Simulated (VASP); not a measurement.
Write the native input for VASP 6.6.1 that does the following.

```yaml
Task: single point
Functional: PBE
Potentials_or_basis: VASP PAW PBE potentials, release 64 (Sc_sv, B, Br)
Cutoff: 520 eV
k_mesh: 4 × 4 × 2
Occupations: gaussian, width 0.1 eV
Spin: no spin polarisation
Dipole_correction: no
Further_INCAR_settings: LREAL = Auto; ALGO = Normal; EDIFF = 1e-06; NBANDS = 70
```

The structure of ScBBr6 lies in POSCAR:

```
ScBBr6
1.0
    6.8589357800      0.0000000000      0.0000000000
    0.0000000000      6.8589357800      0.0000000000
    0.0000000000      0.0000000000      9.7000000000
Sc B Br
2 2 12
Direct
    0.5000000000      0.5000000000      0.5000000000
    0.0000000000      0.0000000000      0.0000000000
    0.5000000000      0.5000000000      0.0000000000
    0.0000000000      0.0000000000      0.5000000000
    0.7349947300      0.7738100600      0.5000000000
    0.2261899400      0.7349947300      0.5000000000
    0.5000000000      0.5000000000      0.7544024000
    0.7261899400      0.7650052700      0.0000000000
    0.2349947300      0.7261899400      0.0000000000
    0.5000000000      0.5000000000      0.2455976000
    0.2650052700      0.2261899400      0.5000000000
    0.7738100600      0.2650052700      0.5000000000
    0.0000000000      0.0000000000      0.7455976000
    0.2738100600      0.2349947300      0.0000000000
    0.7650052700      0.2738100600      0.0000000000
    0.0000000000      0.0000000000      0.2544024000
```

The input as run:

INCAR

```
ALGO = Normal
EDIFF = 1E-6
ENCUT = 520
GGA = PE
ISIF = 2
ISMEAR = 0
LASPH = True
LCHARG = False
LREAL = Auto
LWAVE = False
NBANDS = 70
NELM = 100
PREC = Accurate
SIGMA = 0.1
```

KPOINTS

```
k-points
0
Gamma
  4 4 2
```

Potentials or basis: VASP PAW PBE potentials, release 64 (Sc_sv, B, Br).

Launch:

```sh
$ cat potpaw_PBE.64/Sc_sv/POTCAR potpaw_PBE.64/B/POTCAR potpaw_PBE.64/Br/POTCAR > POTCAR
$ mpirun -np 1 vasp_std > vasp.out
```

It gave:

| Property | Result |
| --- | --- |
| Pressure | 4.9 GPa |
| Largest force | 1.964 eV/Å |
| Band gap on the k mesh | zero (bands 56 and 57 overlap by 0.02 eV) |

Caveat: the cell stands under pressure; semilocal functionals underestimate gaps, and a narrow one can read as zero; forces of over 1 eV/Å act on the atoms, so gaps and moduli don't describe the material at rest.

Wall time 5.9 min on 1 thread of Intel(R) Xeon(R) 6975P-C (Granite Rapids), with other jobs on the host, peak memory 0.6 GiB.
